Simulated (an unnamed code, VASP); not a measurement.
Ni: VASP beside the unnamed code

INCAR

```
ALGO = Normal
EDIFF = 1E-6
ENCUT = 520
GGA = RP
ISIF = 2
ISMEAR = -1
ISPIN = 2
LASPH = True
LCHARG = True
LELF = True
LMAXMIX = 4
LORBIT = 11
LREAL = False
LVHAR = True
LWAVE = False
MAGMOM = 0.612
NBANDS = 15
NELM = 150
PREC = Accurate
SIGMA = 0.05
```

The input KPOINTS:

```
k-points
0
Gamma
  18 18 18
```

File POSCAR:

```
Ni
1.0
   -1.3950112960      1.3950112960      1.3950112960
    1.3950112960     -1.3950112960      1.3950112960
    1.3950112960      1.3950112960     -1.3950112960
Ni
1
Direct
    0.0000000000      0.0000000000      0.0000000000
```

Input for the unnamed code:

```yaml
crystal:
  lattice:
    - [-1.395011296, 1.395011296, 1.395011296]
    - [1.395011296, -1.395011296, 1.395011296]
    - [1.395011296, 1.395011296, -1.395011296]
  atoms:
    - { symbol: Ni, position: [0.0, 0.0, 0.0], spin: 0.612 }
hamiltonian:
  xc: rpbe
  pseudopotentials:
    kind: paw
    paw:
      Ni: "pseudopotentials/Ni.paw"
basis:
  ecutwfc: 420
  fft_grid_basis: typed
kpoints:
  mp_grid: { grid: [18, 18, 18], shift: [0, 0, 0] }
magnetization:
  spin_polarized: true
scf:
  occupations: { method: fermi_dirac, width: 0.05 }
  lower_state_search: "off"
output:
  stress: true
```

Alike in both runs: task single point; functional RPBE; k mesh 18 × 18 × 18; occupations fermi-dirac, width 0.05 eV; collinear spin.

```csv
,VASP,unnamed code
version,VASP 6.6.1,unnamed code
potentials or method,"VASP PAW PBE potentials, release 64 (Ni)","plane waves (420 eV) with PAW, scalar-relativistic"
plane-wave cutoff (eV),520,420
valence electrons in the cell,10,18
```

VASP gave:

```
pressure (GPa)                                                : 7.9
net moment per atom (μB)                                      : 0.57
size of the moment on the site where the two differ most (μB) : 0.57
```

Task: Which values does the unnamed code return?

Result: Pressure (GPa): 8.0; net moment per atom (μB): 0.57; size of the moment on the site where the two differ most (μB): 0.61.

VASP's potentials were made for PBE, not for RPBE. Site moments also hang on the region over which each program counts them. VASP's potentials hold 10 valence electrons a cell and the unnamed code's 18, so a difference there can come from the potentials and not from the codes.

Run times:

- unnamed code: 3.4 s of wall time on 2 threads of an Arm Neoverse V2.

Each time is that of a single run on a shared host, so it is rough. A time includes anything else that the run computed. The unnamed code was a development build. These times show the scale of the cost.
